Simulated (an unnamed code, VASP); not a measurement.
# BiMo2: VASP beside the unnamed code

```
Bi Mo
1.0
     3.24914    0.00000    0.00000
    -1.62457    2.81384    0.00000
     0.00000    0.00000   13.70204
Bi Mo
2 4
Direct
  0.33333 0.66667 0.25000
  0.66667 0.33333 0.75000
  0.33333 0.66667 0.55992
  0.66667 0.33333 0.05992
  0.33333 0.66667 0.94008
  0.66667 0.33333 0.44008
```

Alike in both runs: functional PBE; k mesh 12 × 12 × 4; occupations gaussian, width 0.1 eV; no spin polarisation.

The unnamed code relaxed the structure, and its values are those at the end. VASP's run is a single point on that final structure, the one shown.

```csv
,VASP,unnamed code
version,VASP 6.6.1,unnamed code
potentials or method,"VASP PAW PBE potentials, release 64 (Bi_d, Mo_sv)","scalar-relativistic, plane waves, PAW"
plane-wave cutoff (eV),520,420
valence electrons in the cell,86,86
```

|  | VASP | unnamed code | unnamed code less VASP |
| --- | --- | --- | --- |
| gap on the k mesh at the Fermi level (eV) | none | none | - |
| pressure (GPa) | 0.3 | 0.0 | -0.26 |
| rms of the force components (eV/Å) | 0.026 | 0.001 | -0.0249 |

A gap of «none» marks a metal or a gap that the smearing closes.

Neither program's run includes spin-orbit coupling.

Cost of the runs:

|  | VASP | unnamed code |
| --- | --- | --- |
| wall time | not given | 141 s |
| run on | 1 core | 1 thread |
| processor | virtual AMD Turin | Arm Neoverse V1 |
| launch command | `mpirun -np 1 vasp_std > vasp.out` | `dft run input.yaml --threads 1 --pin off --max-ram 2560MiB --backend cpu --events-out ev --progress --plain --runs-dir out` |

Each run was timed once on a host shared with other jobs, which can slow it. The unnamed code's time covers its whole relaxation, of 6 steps. The unnamed code was a development build.
